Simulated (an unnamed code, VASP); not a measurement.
# Two plane-wave programs on Be2ZnSe3

```
Be Zn Se
1.0
     3.77910    0.00000    0.00000
    -1.88955    3.27280    0.00000
     0.00000    0.00000   18.79159
Be Zn Se
4 2 6
Direct
  0.33333 0.66667 0.99597
  0.33333 0.66667 0.33791
  0.66667 0.33333 0.49597
  0.66667 0.33333 0.83791
  0.33333 0.66667 0.66884
  0.66667 0.33333 0.16884
  0.33333 0.66667 0.11490
  0.33333 0.66667 0.45769
  0.33333 0.66667 0.79968
  0.66667 0.33333 0.29968
  0.66667 0.33333 0.61490
  0.66667 0.33333 0.95769
```

Alike in both runs: functional PBE; k mesh 12 × 12 × 2; occupations gaussian, width 0.02 eV; no spin polarisation.

The unnamed code relaxed the structure, and its values are those at the end. VASP's run is a single point on that final structure, the one shown.

|  | VASP | unnamed code |
| --- | --- | --- |
| version | VASP 6.6.1 | unnamed code |
| potentials or method | VASP PAW PBE potentials, release 64 (Be, Zn, Se) | scalar-relativistic, plane waves, PAW |
| plane-wave cutoff (eV) | 520 | 420 |
| valence electrons in the cell | 68 | 128 |

```csv
,VASP,unnamed code,unnamed code less VASP
gap on the k mesh at the Fermi level (eV),2.39,2.40,+0.008
least direct gap on the mesh (eV),2.49,2.49,-0.001
pressure (GPa),0.2,0.0,-0.19
rms of the force components (eV/Å),0.005,0.001,-0.0037
```

The functional is the same, so the differences come from potentials, cutoffs and numerics. VASP's potentials hold 68 valence electrons a cell and the unnamed code's 128, so a difference there can come from the potentials and not from the codes.

How long it took:

- unnamed code: 38 s of wall time on 4 threads of an Arm Neoverse V2, started by `dft run input.yaml --threads 4 --pin off --max-ram 8192MiB --backend cpu --events-out ev --progress --plain --runs-dir out`.

Each time is that of a single run on a shared host, so it is rough. The unnamed code's time covers its whole relaxation, of 2 steps. The unnamed code was a development build. These times show the scale of the cost.
